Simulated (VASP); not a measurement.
# Ag in VASP: a series of runs

Runs on Ag. Level: LDA. Tasks: electric field gradients.

Program: VASP 6.6.1. These are calculated values, not measurements. Logs are shortened: lines on timing, memory, paths and dates and some standing lists are left out, and cuts for length are marked.

## (1) The cell of the first run

The structure is tetragonal, space group I4/mmm (No. 139). The conventional cell has a = 2.889 Å, b = 2.889 Å, c = 3.964 Å, α = 90.00°, β = 90.00°, γ = 90.00°. Ag (site symmetry 4/mmm) has 12 Ag at 2.85 to 2.89 Å within 3.8 Å.

## (2) Electric field gradients, LDA (zz strain of -3 %)

The input, INCAR:

```
PREC     = Accurate       # precision mode
ENCUT    = 400            # plane-wave cutoff, eV
EDIFF    = 1E-8           # SCF threshold, eV
ISMEAR   = -1             # smearing method
SIGMA    = 0.05           # smearing width, eV
LREAL    = F              # projectors in reciprocal space
LASPH    = T              # aspherical terms in the spheres
NELM     = 120            # most SCF steps
ALGO     = Normal         # electronic algorithm
ISIF     = 2              # what is computed and relaxed
LWAVE    = F              # write WAVECAR
LCHARG   = F              # write CHGCAR
LEFG     = T            
NBANDS   = 12             # bands
GGA_COMPAT= F
```

The input, KPOINTS:

```
regular mesh
0
Gamma
  15 15 15
```

The input, POSCAR:

```
Ag
1.0
    0.0000000000      2.0431000000      1.9818070000
    2.0431000000      0.0000000000      1.9818070000
    2.0431000000      2.0431000000      0.0000000000
Ag
1
Direct
    0.0000000000      0.0000000000      0.0000000000
```

Potentials or basis: VASP PAW LDA potentials, release 64 (Ag).

Started as:

```
$ cat potpaw_LDA.64/Ag/POTCAR > POTCAR
$ mpirun -np 1 vasp_std > vasp.out
```

OUTCAR:

```text
PREC = Accurate
   ENCUT = 400
   EDIFF = 1E-8
   ISMEAR = -1
   LREAL = F
   LASPH = T
   NELM = 120
   ISIF = 2

 ion  position               nearest neighbor table
   1  0.000  0.000  0.000-

  LATTYP: Found a body centered tetragonal cell.
 ALAT       =     2.8893797293
 C/A-ratio  =     1.3717871555

  Lattice vectors:

 A1 = (   0.0000000000,  -2.0431000000,  -1.9818070000)
 A2 = (   0.0000000000,   2.0431000000,  -1.9818070000)
 A3 = (   2.0431000000,   0.0000000000,   1.9818070000)

Analysis of symmetry for initial positions (statically):
=====================================================================
 Subroutine PRICEL returns:
 Original cell was already a primitive cell.

 Routine SETGRP: Setting up the symmetry group for a
 body centered tetragonal supercell.

 Subroutine GETGRP returns: Found 16 space group operations
 (whereof 16 operations were pure point group operations)
 out of a pool of 16 trial point group operations.

The static configuration has the point symmetry D_4h.

Analysis of symmetry for dynamics (positions and initial velocities):
=====================================================================
 Subroutine PRICEL returns:
 Original cell was already a primitive cell.

 Routine SETGRP: Setting up the symmetry group for a
 body centered tetragonal supercell.

 Subroutine GETGRP returns: Found 16 space group operations
 (whereof 16 operations were pure point group operations)
 out of a pool of 16 trial point group operations.

The dynamic configuration has the point symmetry D_4h.

 Subroutine INISYM returns: Found 16 space group operations
 (whereof 16 operations are pure point group operations),
 and found     1 'primitive' translations

----------------------------------------------------------------------------------------

                                     Primitive cell

  volume of cell :      16.5451

  direct lattice vectors                    reciprocal lattice vectors
     0.000000000  2.043100000  1.981807000    -0.244726151  0.244726151  0.252295001
     2.043100000  0.000000000  1.981807000     0.244726151 -0.244726151  0.252295001
     2.043100000  2.043100000  0.000000000     0.244726151  0.244726151 -0.252295001

  length of vectors
     2.846369020  2.846369020  2.889379729     0.428292594  0.428292594  0.428292594

  position of ions in fractional coordinates (direct lattice)
     0.000000000  0.000000000  0.000000000

  ion indices of the primitive-cell ions
   primitive index   ion index
                 1           1

----------------------------------------------------------------------------------------

 KPOINTS: regular mesh

Automatic generation of k-mesh.
 Grid dimensions read from file:
 generate k-points for:   15   15   15

 Generating k-lattice:

  Cartesian coordinates                     Fractional coordinates (reciprocal lattice)
    -0.016315077  0.016315077  0.016819667     0.066666667 -0.000000000  0.000000000
     0.016315077 -0.016315077  0.016819667    -0.000000000  0.066666667  0.000000000
     0.016315077  0.016315077 -0.016819667     0.000000000  0.000000000  0.066666667

  Length of vectors
     0.028552840  0.028552840  0.028552840

  Shift w.r.t. Gamma in fractional coordinates (k-lattice)
     0.000000000  0.000000000  0.000000000

 Subroutine IBZKPT returns following result:
 ===========================================

 Found    288 irreducible k-points:

 Following reciprocal coordinates:
            Coordinates               Weight
  0.000000  0.000000  0.000000      1.000000
  0.066667 -0.000000  0.000000      8.000000
  0.133333  0.000000  0.000000      8.000000
  0.200000 -0.000000  0.000000      8.000000
  0.266667  0.000000  0.000000      8.000000
  0.333333 -0.000000  0.000000      8.000000
[... 16 lines left out ...]
  0.133333  0.133333  0.000000      2.000000
  0.200000  0.133333  0.000000      8.000000
 [... further k-points ...]
   k-points           NKPTS =    288   k-points in BZ     NKDIM =    288   number of bands    NBANDS=     12
   number of dos      NEDOS =    301   number of ions     NIONS =      1
   total plane-waves  NPLWV =   8000
   dimension x,y,z NGX =    20 NGY =   20 NGZ =   20
   dimension x,y,z NGXF=    40 NGYF=   40 NGZF=   40
   ions per type =               1
   NGX,Y,Z   is equivalent  to a cutoff of  11.68, 11.68, 11.51 a.u.
   NGXF,Y,Z  is equivalent  to a cutoff of  23.36, 23.36, 23.01 a.u.
 SYSTEM =  unknown system
   PREC   = accura    normal or accurate (medium, high low for compatibility)
   ISTART =      0    job   : 0-new  1-cont  2-samecut
   ICHARG =      2    charge: 1-file 2-atom 10-const
   ISPIN  =      1    spin polarized calculation?
   LNONCOLLINEAR =      F non collinear calculations
   LSORBIT =      F    spin-orbit coupling
   LASPH  =      T    aspherical Exc in radial PAW
   ENCUT  =  400.0 eV  29.40 Ry    5.42 a.u.   4.64  4.64  4.71*2*pi/ulx,y,z
   NELM   =    120;   NELMIN=  2; NELMDL= -5     # of ELM steps
   EDIFF  = 0.1E-07   stopping-criterion for ELM
   LREAL  =      F    real-space projection
   EDIFFG = 0.1E-06   stopping-criterion for IOM
   NSW    =      0    number of steps for IOM
   IBRION =     -1    ionic relax: 0-MD 1-quasi-New 2-CG
   NFREE  =      0    steps in history (QN), initial steepest desc. (CG)
   ISIF   =      2    stress and relaxation
   ISYM   =      2    0-nonsym 1-usesym 2-fastsym
   POTIM  = 0.5000    time-step for ionic-motion
   TEBEG  =    0.0;   TEEND  =   0.0 temperature during run
   PSTRESS=    0.0 pullay stress
   NELECT =      11.0000    total number of electrons
   NUPDOWN=      -1.0000    fix difference up-down
   EMIN   =  10.00;   EMAX   =-10.00  energy-range for DOS
   EFERMI =   0.00;   METHOD = LEGACY
   ISMEAR =    -1;   SIGMA  =   0.05  broadening in eV -4-tet -1-fermi 0-gaus
   EFERMI_NEDOS =   21; number of points for ismear=-14 and -15
   IALGO  =     38    algorithm
   IMIX   =      4    mixing-type and parameters
     AMIX     =   0.40;   BMIX     =  1.00
     AMIX_MAG =   1.60;   BMIX_MAG =  1.00
  volume/ion in A,a.u.               =      16.55       111.65
  Fermi-wavevector in a.u.,A,eV,Ry     =   1.428835  2.700107 27.777253  2.041571
  Thomas-Fermi vector in A             =   2.548854
   LORBIT       =      0    0 simple, 1 ext, 2 COOP (PROOUT), +10 PAW based schemes
   GGA     = CA    functional components
   LHFCALC =     F    Hartree Fock is set to
   AEXX    =    0.0000 exact exchange contribution
   IVDW    =     0    specifies the selected vdW correction
   LEPSILON=     F    determine dielectric tensor
   LRPA    =     F    only Hartree local field effects (RPA)
 non-spin polarized calculation
  energy-cutoff  :      400.00
  volume of cell :       16.55
 maximum number of plane-waves:       316
   NGX =  9   NGY =  9   NGZ =  9

 number of electron      11.0000006 magnetization

 Free energy of the ion-electron system (eV)
  ---------------------------------------------------
  ext. energy  EPLUGINS =         0.00000000
  ---------------------------------------------------
  free energy    TOTEN  =        -3.77381529 eV

  energy without entropy =       -3.77113727  energy(sigma->0) =       -3.77247628

 E-fermi :   8.7154     XC(G=0): -12.7617

 val. band max:        8.7019838996   @ k =   0.4667  -0.0000   0.2667
 cond. band min:       8.7583376745   @ k =  -0.3333   0.2000   0.0667
 fundamental gap:      0.0563537749
 Fermi energy:         8.7154399630

 k-point     1 :       0.0000    0.0000    0.0000
  band No.  band energies     occupation
      1       0.5248      2.00000
      2       3.6244      2.00000
      3       3.6244      2.00000
      4       3.8250      2.00000
      5       4.6931      2.00000
      6       4.9004      2.00000
      7      24.6729      0.00000
      8      28.1990      0.00000
      9      28.1990      0.00000
     10      28.6312      0.00000
     11      33.4339      0.00000
     12      34.3751      0.00000

 k-point     2 :       0.0667   -0.0000    0.0000
  band No.  band energies     occupation
      1       0.6672      2.00000
      2       3.6133      2.00000
      3       3.6651      2.00000
      4       3.8420      2.00000
      5       4.6817      2.00000
      6       4.8809      2.00000
      7      24.7119      0.00000
      8      27.2160      0.00000
      9      28.2753      0.00000
     10      28.5709      0.00000
     11      33.3667      0.00000
     12      34.3485      0.00000
[... 316 lines left out ...]
 k-point    24 :       0.2000    0.1333    0.0000
  band No.  band energies     occupation
      1       1.7318      2.00000
      2       3.3562      2.00000
      3       4.0406      2.00000
      4       4.0500      2.00000
      5       4.5984      2.00000
      6       4.9282      2.00000
      7      23.7984      0.00000
      8      25.3496      0.00000
      9      25.7893      0.00000
     10      27.4102      0.00000
     11      31.8053      0.00000
     12      33.9908      0.00000

 [... further k-points ...]

------------------------ aborting loop because EDIFF is reached ----------------------------------------

  FORCE on cell =-STRESS in cart. coord.  units (eV):
  Direction    XX          YY          ZZ          XY          YZ          ZX
  --------------------------------------------------------------------------------------
  -------------------------------------------------------------------------------------
  Total       -0.4680510     -0.4680510     -0.4362030      0.0000000      0.0000000      0.0000000
  in kB      -45.3245167    -45.3245167    -42.2404558      0.0000000      0.0000000      0.0000000
  external PRESSURE =     -44.2964964 kB  Pullay stress =       0.0000000 kB

 VOLUME and BASIS-vectors are now :
 -----------------------------------------------------------------------------
  energy-cutoff  :      400.00
  volume of cell :       16.55
      direct lattice vectors                 reciprocal lattice vectors
     0.000000000  2.043100000  1.981807000    -0.244726151  0.244726151  0.252295001
     2.043100000  0.000000000  1.981807000     0.244726151 -0.244726151  0.252295001
     2.043100000  2.043100000  0.000000000     0.244726151  0.244726151 -0.252295001

 POSITION                                       TOTAL-FORCE (eV/Angst)
 -----------------------------------------------------------------------------------
      0.00000      0.00000      0.00000         0.000000     -0.000000     -0.000000
 -----------------------------------------------------------------------------------
    total drift:                                0.000000      0.000000      0.000000

  FREE ENERGIE OF THE ION-ELECTRON SYSTEM (eV)
  ---------------------------------------------------
  free  energy   TOTEN  =        -3.7738152879 eV

  energy  without entropy=       -3.7711372696  energy(sigma->0) =       -3.77247628

 Electric field gradients (V/A^2)
---------------------------------------------------------------------
 ion       V_xx      V_yy      V_zz      V_xy      V_xz      V_yz
---------------------------------------------------------------------
   1      -0.444    -0.444     0.887     0.000    -0.001    -0.001
---------------------------------------------------------------------

 Electric field gradients after diagonalization (V/A^2)
 (convention: |V_zz| > |V_xx| > |V_yy|)
----------------------------------------------------------------------
 ion       V_xx      V_yy      V_zz     asymmetry (V_yy - V_xx)/ V_zz
----------------------------------------------------------------------
   1      -0.444    -0.443     0.887       0.001
----------------------------------------------------------------------

           NMR quadrupolar parameters

 Cq : quadrupolar parameter    Cq=e*Q*V_zz/h
 eta: asymmetry parameters     (V_yy - V_xx)/ V_zz
 Q  : nuclear electric quadrupole moment in mb (millibarn)
----------------------------------------------------------------------
 ion       Cq(MHz)       eta       Q (mb)
----------------------------------------------------------------------
   1       0.002       0.001       1.000
----------------------------------------------------------------------
```

It took 29 s on 1 thread of Intel Xeon 8481C, shared host; peak memory 0.15 GiB.

What came out:

* Free energy: -3.7738 eV
* Pressure: -4.4 GPa
* Band gap on the k mesh: zero (an odd number of electrons rules out a gap without spin polarisation)
* Largest electric field gradient by atom: Ag +0.9 V/Å²

Levels at points of the mesh, in eV from the Fermi level:
```csv
k point,band 4,band 5,band 6,band 7,band 8,band 9
"(0.00, 0.00, 0.00)",-4.89,-4.02,-3.82,15.96,19.48,19.48
```

Electric field gradients, principal values (V/Å²):
```csv
atom,least,middle,greatest (by size)
1 Ag,-0.443,-0.444,0.887
```

Caveat: the cell differs from its parent crystal (zz strain of -3 %); the cell stands under tension; without QUAD_EFG the Cq values of the log hold for a quadrupole moment of 1 mb, not for the nuclei.

## (3) Electric field gradients, LDA (equal xy, yz and zx shear strains of -1 %)

INCAR: that of step 2 with these lines changed.

```diff
@@ -12,2 +12,3 @@
 LCHARG   = F              # write CHGCAR
+GGA      = CA             # functional
 LEFG     = T
```

KPOINTS is that of step 2.

The input, POSCAR:

```
Ag
1.0
   -0.0204310000      2.0328845000      2.0328845000
    2.0328845000     -0.0204310000      2.0328845000
    2.0328845000      2.0328845000     -0.0204310000
Ag
1
Direct
    0.0000000000      0.0000000000      0.0000000000
```

Potentials or basis: VASP PAW LDA potentials, release 64 (Ag).

Started as:

```
$ cat potpaw_LDA.64/Ag/POTCAR > POTCAR
$ mpirun -np 1 vasp_std > vasp.out
```

OUTCAR:

```text
PREC = Accurate
   ENCUT = 400
   EDIFF = 1E-8
   ISMEAR = -1
   LREAL = F
   LASPH = T
   NELM = 120
   ISIF = 2
   GGA = CA

 ion  position               nearest neighbor table
   1  0.000  0.000  0.000-

  LATTYP: Found a trigonal (rhomboedric) cell.
 ALAT       =     2.8750054272
 COS(alpha) =     0.4899250057

  Lattice vectors:

[... 566 lines left out ...]
 -----------------------------------------------------------------------------------
    total drift:                                0.000000      0.000000      0.000000

  FREE ENERGIE OF THE ION-ELECTRON SYSTEM (eV)
  ---------------------------------------------------
  free  energy   TOTEN  =        -3.7557087025 eV

  energy  without entropy=       -3.7525822838  energy(sigma->0) =       -3.75414549

 Electric field gradients (V/A^2)
---------------------------------------------------------------------
 ion       V_xx      V_yy      V_zz      V_xy      V_xz      V_yz
---------------------------------------------------------------------
   1       0.000     0.000    -0.000    -0.310    -0.310    -0.310
---------------------------------------------------------------------

 Electric field gradients after diagonalization (V/A^2)
 (convention: |V_zz| > |V_xx| > |V_yy|)
----------------------------------------------------------------------
 ion       V_xx      V_yy      V_zz     asymmetry (V_yy - V_xx)/ V_zz
----------------------------------------------------------------------
   1       0.310     0.310    -0.620       0.000
----------------------------------------------------------------------

           NMR quadrupolar parameters

 Cq : quadrupolar parameter    Cq=e*Q*V_zz/h
 eta: asymmetry parameters     (V_yy - V_xx)/ V_zz
 Q  : nuclear electric quadrupole moment in mb (millibarn)
----------------------------------------------------------------------
 ion       Cq(MHz)       eta       Q (mb)
----------------------------------------------------------------------
   1      -0.002       0.000       1.000
----------------------------------------------------------------------
```

stdout:

```text
POSCAR found type information on POSCAR Ag
 POSCAR found :  1 types and       1 ions
 scaLAPACK will be used
 LDA part: xc-table for (Slater(with rela. corr.)+CA(PZ))
 , standard interpolation
 POSCAR, INCAR and KPOINTS ok, starting setup
 FFT: planning ... GRIDC
 FFT: planning ... GRID_SOFT
 FFT: planning ... GRID
 WAVECAR not read
 entering main loop
ion   1
```

It took 70 s on 1 thread of Intel Xeon 8481C, shared host; peak memory 0.16 GiB.

What came out:

```yaml
Free_energy: -3.7557 eV
Pressure: -7.6 GPa
Band_gap_on_the_k_mesh: zero (an odd number of electrons rules out a gap without spin polarisation)
Largest_electric_field_gradient_by_atom: Ag -0.6 V/Å²
```

Levels at points of the mesh, in eV from the Fermi level:
```tsv
k point	band 4	band 5	band 6	band 7	band 8	band 9
(0.00, 0.00, 0.00)	-4.83	-3.84	-3.84	15.89	19.23	19.23
```

Electric field gradients, principal values (V/Å²):
| atom | least | middle | greatest (by size) |
| --- | --- | --- | --- |
| 1 Ag | 0.310 | 0.310 | -0.620 |

Caveat: the cell differs from its parent crystal (equal xy, yz and zx shear strains of -1 %); the cell stands under tension; without QUAD_EFG the Cq values of the log hold for a quadrupole moment of 1 mb, not for the nuclei.

The gap in the log of VASP goes by the Fermi energy; the results here count the filled bands.